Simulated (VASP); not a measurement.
# SiIrO (Pm) in VASP: further runs

SiIrO is run at these levels: PBE; tasks: single point.

Program: VASP 6.6.1. These are calculated values, not measurements. Logs are shortened: lines on timing, memory, paths and dates and some standing lists are left out, and cuts for length are marked.

### Step 1. The cell of the first run

The typed cell holds 3 atoms: a = 2.656 Å, b = 3.395 Å, c = 4.850 Å, α = 90.00°, β = 105.95°, γ = 90.00°.

### Step 2. Single point, PBE

Contents of INCAR:

```
SYSTEM = SiIrO
PREC = Accurate
ENCUT = 520
EDIFF = 1E-6
ISMEAR = 0
SIGMA = 0.1
LREAL = .FALSE.
LASPH = .TRUE.
NELM = 60
ALGO = Normal
ISIF = 2
LWAVE = .FALSE.
LCHARG = .TRUE.
GGA = PE
LELF = .TRUE.
LVHAR = .TRUE.
NBANDS = 16
```

Contents of KPOINTS:

```
Automatic mesh
0
G
  6 4 4
  0 0 0
```

Contents of POSCAR:

```
SiIrO
1.0
    2.6440184630      0.0000000000     -0.2533942610
    0.0000000000      3.3949855488      0.0000000000
   -0.8817215006      0.0000000000      4.7687463197
Si Ir O
1 1 1
Direct
    0.4836568954      0.5000000000      0.3005028538
    0.6476113514      0.0000000000      0.6276196730
    0.8687317533      0.5000000000      0.0718774733
```

Potentials or basis: VASP PAW PBE potentials, release 64 (Si, Ir, O).

Run with:

```sh
$ cat potpaw_PBE.64/Si/POTCAR potpaw_PBE.64/Ir/POTCAR potpaw_PBE.64/O/POTCAR > POTCAR
$ mpirun -np 1 vasp_std > vasp.out
```

OUTCAR:

```text
SYSTEM = SiIrO
   PREC = Accurate
   ENCUT = 520
   EDIFF = 1E-6
   ISMEAR = 0
   LREAL = .FALSE.
   LASPH = .TRUE.
   NELM = 60
   ISIF = 2
   GGA = PE

 ion  position               nearest neighbor table
   1  0.484  0.500  0.301-   3 1.70   3 1.70   2 2.28   2 2.28
   2  0.648  0.000  0.628-   1 2.28   1 2.28   3 2.68   3 2.68
   3  0.869  0.500  0.072-   1 1.70   1 1.70   2 2.68   2 2.68

  LATTYP: Found a simple monoclinic cell.
 ALAT       =     2.6561329568
 B/A-ratio  =     1.2781685270
 C/A-ratio  =     1.8248599836
 COS(beta)  =    -0.2730506927

  Lattice vectors:

 A1 = (   2.6440184630,   0.0000000000,  -0.2533942610)
 A2 = (   0.0000000000,  -3.3949855488,   0.0000000000)
 A3 = (  -1.7622969624,   0.0000000000,  -4.5153520587)

Analysis of symmetry for initial positions (statically):
=====================================================================
 Subroutine PRICEL returns:
 Original cell was already a primitive cell.

 Routine SETGRP: Setting up the symmetry group for a
 simple monoclinic supercell.

 Subroutine GETGRP returns: Found  2 space group operations
 (whereof  2 operations were pure point group operations)
 out of a pool of  4 trial point group operations.

The static configuration has the point symmetry C_1h.

Analysis of symmetry for dynamics (positions and initial velocities):
=====================================================================
 Subroutine PRICEL returns:
 Original cell was already a primitive cell.

 Routine SETGRP: Setting up the symmetry group for a
 simple monoclinic supercell.

 Subroutine GETGRP returns: Found  2 space group operations
 (whereof  2 operations were pure point group operations)
 out of a pool of  4 trial point group operations.

The dynamic configuration has the point symmetry C_1h.

 Subroutine INISYM returns: Found  2 space group operations
 (whereof  2 operations are pure point group operations),
 and found     1 'primitive' translations

----------------------------------------------------------------------------------------

                                     Primitive cell

  volume of cell :      42.0477

  direct lattice vectors                    reciprocal lattice vectors
     2.644018463  0.000000000 -0.253394261     0.385034938  0.000000000  0.071191370
     0.000000000  3.394985549  0.000000000     0.000000000  0.294552064  0.000000000
[... 80 lines left out ...]
   ICHARG =      2    charge: 1-file 2-atom 10-const
   ISPIN  =      1    spin polarized calculation?
   LNONCOLLINEAR =      F non collinear calculations
   LSORBIT =      F    spin-orbit coupling
   LASPH  =      T    aspherical Exc in radial PAW
   ENCUT  =  520.0 eV  38.22 Ry    6.18 a.u.   4.94  6.31  9.02*2*pi/ulx,y,z
   NELM   =     60;   NELMIN=  2; NELMDL= -5     # of ELM steps
   EDIFF  = 0.1E-05   stopping-criterion for ELM
   LREAL  =      F    real-space projection
   EDIFFG = 0.1E-04   stopping-criterion for IOM
   NSW    =      0    number of steps for IOM
   IBRION =     -1    ionic relax: 0-MD 1-quasi-New 2-CG
   NFREE  =      0    steps in history (QN), initial steepest desc. (CG)
   ISIF   =      2    stress and relaxation
   ISYM   =      2    0-nonsym 1-usesym 2-fastsym
   POTIM  = 0.5000    time-step for ionic-motion
   TEBEG  =    0.0;   TEEND  =   0.0 temperature during run
   PSTRESS=    0.0 pullay stress
   NELECT =      19.0000    total number of electrons
   NUPDOWN=      -1.0000    fix difference up-down
   EMIN   =  10.00;   EMAX   =-10.00  energy-range for DOS
   EFERMI =   0.00;   METHOD = LEGACY
   ISMEAR =     0;   SIGMA  =   0.10  broadening in eV -4-tet -1-fermi 0-gaus
   EFERMI_NEDOS =   21; number of points for ismear=-14 and -15
   IALGO  =     38    algorithm
   IMIX   =      4    mixing-type and parameters
     AMIX     =   0.40;   BMIX     =  1.00
     AMIX_MAG =   1.60;   BMIX_MAG =  1.00
  volume/ion in A,a.u.               =      14.02        94.58
  Fermi-wavevector in a.u.,A,eV,Ry     =   1.256258  2.373983 21.472485  1.578183
  Thomas-Fermi vector in A             =   2.389974
   LORBIT       =      0    0 simple, 1 ext, 2 COOP (PROOUT), +10 PAW based schemes
   GGA     = PE    functional components
   LHFCALC =     F    Hartree Fock is set to
   AEXX    =    0.0000 exact exchange contribution
   IVDW    =     0    specifies the selected vdW correction
   LEPSILON=     F    determine dielectric tensor
   LRPA    =     F    only Hartree local field effects (RPA)
 non-spin polarized calculation
 Gauss-broadening in eV      SIGMA  =   0.10
  energy-cutoff  :      520.00
  volume of cell :       42.05
 maximum number of plane-waves:      1151
   NGX =  9   NGY = 13   NGZ = 17

 number of electron      19.0000000 magnetization

 Free energy of the ion-electron system (eV)
  ---------------------------------------------------
  ext. energy  EPLUGINS =         0.00000000
  ---------------------------------------------------
  free energy    TOTEN  =       -22.09662677 eV

  energy without entropy =      -22.08998197  energy(sigma->0) =      -22.09330437

 E-fermi :   6.5692     XC(G=0): -11.2252

 val. band max:        6.4410913915   @ k =   0.0000   0.5000   0.5000
 cond. band min:       6.6031891020   @ k =   0.0000   0.0000   0.5000
 fundamental gap:      0.1620977106
 Fermi energy:         6.5691744442

 k-point     1 :       0.0000    0.0000    0.0000
  band No.  band energies     occupation
      1     -14.7814      2.00000
      2      -2.2766      2.00000
      3      -0.0258      2.00000
      4       1.2347      2.00000
      5       1.5142      2.00000
      6       2.0359      2.00000
[... 433 lines left out ...]
      3      -0.1339      2.00000
      4       0.4362      2.00000
      5       1.5824      2.00000
      6       3.0702      2.00000
[... 8 lines left out ...]
     15      15.9368      0.00000
     16      18.0003      0.00000

 [... further k-points ...]
[... 5 lines left out ...]
  --------------------------------------------------------------------------------------
  -------------------------------------------------------------------------------------
  Total        0.1430794      0.0607701      0.0921683      0.0000000      0.0000000     -0.0117996
  in kB        5.4518715      2.3155731      3.5119646      0.0000000      0.0000000     -0.4496111
  external PRESSURE =       3.7598031 kB  Pullay stress =       0.0000000 kB

 VOLUME and BASIS-vectors are now :
 -----------------------------------------------------------------------------
  energy-cutoff  :      520.00
  volume of cell :       42.05
      direct lattice vectors                 reciprocal lattice vectors
     2.644018463  0.000000000 -0.253394261     0.385034938  0.000000000  0.071191370
     0.000000000  3.394985549  0.000000000     0.000000000  0.294552064  0.000000000
    -0.881721501  0.000000000  4.768746320     0.020459391  0.000000000  0.213481577

 POSITION                                       TOTAL-FORCE (eV/Angst)
 -----------------------------------------------------------------------------------
      1.01384      1.69749      1.31047        -0.007659      0.000000      0.020075
      1.15891      0.00000      2.82886        -0.003317      0.000000      0.033571
      2.23357      1.69749      0.12263         0.010976      0.000000     -0.053646
 -----------------------------------------------------------------------------------
    total drift:                                0.000389     -0.000000      0.000023

  FREE ENERGIE OF THE ION-ELECTRON SYSTEM (eV)
  ---------------------------------------------------
  free  energy   TOTEN  =       -22.0966267665 eV

  energy  without entropy=      -22.0899819659  energy(sigma->0) =      -22.09330437
```

stdout:

```text
POSCAR found type information on POSCAR SiIrO
 POSCAR found :  3 types and       3 ions
 scaLAPACK will be used
 LDA part: xc-table for (Slater+PW92), standard interpolation
 POSCAR, INCAR and KPOINTS ok, starting setup
 FFT: planning ... GRIDC
 FFT: planning ... GRID_SOFT
 FFT: planning ... GRID
 WAVECAR not read
 entering main loop
```

It took 44 s on 1 thread of Intel Xeon Platinum 8375C at 2.90GHz (Ice Lake), shared host; peak memory 0.17 GiB.

Results:

| Item | Value |
| --- | --- |
| Free energy | -22.0966 eV |
| Pressure | 0.4 GPa |
| Largest force | 0.055 eV/Å |

Forces in eV/Å, atoms in the order of the input:
```
Si  -0.008  0.000  0.020
Ir  -0.003  0.000  0.034
O    0.011  0.000 -0.054
```

Caveat: the k points lie up to 0.46 Å⁻¹ apart; spin-orbit coupling is left out, which moves the levels of the heavy elements; an odd number of electrons without spin polarisation forces a metal; a magnetic or distorted state may lie lower.

### Step 3. Single point, PBE

Contents of INCAR:

```
SYSTEM = SiIrO
PREC = Accurate
ENCUT = 600
EDIFF = 1E-6
ISMEAR = 0
SIGMA = 0.1
LREAL = .FALSE.
LASPH = .TRUE.
NELM = 120
ALGO = Normal
ISIF = 2
LWAVE = .FALSE.
LCHARG = .TRUE.
GGA = PE
LELF = .TRUE.
LVHAR = .TRUE.
NBANDS = 20
GGA_COMPAT = .FALSE.
```

KPOINTS is that of step 2.

POSCAR is that of step 2.

Potentials or basis: VASP PAW PBE potentials, release 64 (Si, Ir_sv_GW, O).

Run with:

```sh
$ cat potpaw_PBE.64/Si/POTCAR potpaw_PBE.64/Ir_sv_GW/POTCAR potpaw_PBE.64/O/POTCAR > POTCAR
$ mpirun -np 1 vasp_std > vasp.out
```

Wall time 17 s (1 thread of Intel Xeon Platinum 8559C (Emerald Rapids), shared host); peak memory 0.2 GiB.

The run converged. Its results:

| Property | Result |
| --- | --- |
| Free energy | -22.6624 eV |
| Pressure | -0.4 GPa |
| Largest force | 0.082 eV/Å |

Forces on the atoms (eV/Å):
```
Si  -0.002  0.000  0.082
Ir  -0.009  0.000 -0.024
O    0.010  0.000 -0.059
```

Stress tensor (GPa, compression positive):
```
-0.02  0.00 -0.07
 0.00 -0.65  0.00
-0.07  0.00 -0.45
```

Levels at points of the mesh, in eV from the Fermi level:
| k point | band 9 | band 10 | band 11 | band 12 | band 13 | band 14 | band 15 | band 16 | band 17 | band 18 |
| --- | --- | --- | --- | --- | --- | --- | --- | --- | --- | --- |
| (0.00, 0.00, 0.00) | -5.06 | -4.54 | -3.29 | -3.13 | 0.11 | 0.40 | 3.83 | 4.69 | 6.26 | 9.22 |
| (0.50, 0.00, 0.00) | -4.16 | -3.26 | -2.60 | -2.16 | -2.06 | 0.44 | 3.14 | 6.21 | 6.74 | 7.85 |
| (0.00, 0.50, 0.00) | -4.56 | -4.22 | -1.60 | -0.62 | -0.41 | -0.20 | 0.13 | 3.22 | 5.60 | 8.72 |
| (0.50, 0.50, 0.00) | -4.18 | -3.96 | -3.06 | -2.62 | -0.15 | 2.20 | 2.93 | 3.89 | 4.89 | 7.96 |
| (0.00, 0.00, 0.50) | -4.73 | -4.12 | -2.77 | -2.00 | 0.04 | 0.40 | 0.43 | 4.95 | 5.33 | 8.84 |
| (0.50, 0.00, 0.50) | -4.16 | -3.26 | -2.60 | -2.16 | -2.06 | 0.43 | 3.14 | 6.20 | 6.74 | 7.86 |
| (0.00, 0.50, 0.50) | -4.94 | -4.92 | -3.40 | -0.55 | -0.13 | 0.17 | 0.75 | 4.06 | 5.19 | 8.94 |
| (0.50, 0.50, 0.50) | -4.18 | -3.96 | -3.07 | -2.62 | -0.15 | 2.21 | 2.95 | 3.89 | 4.90 | 7.98 |

Caveat: the k points lie up to 0.46 Å⁻¹ apart; spin-orbit coupling is left out, which moves the levels of the heavy elements; an odd number of electrons without spin polarisation forces a metal; a magnetic or distorted state may lie lower.
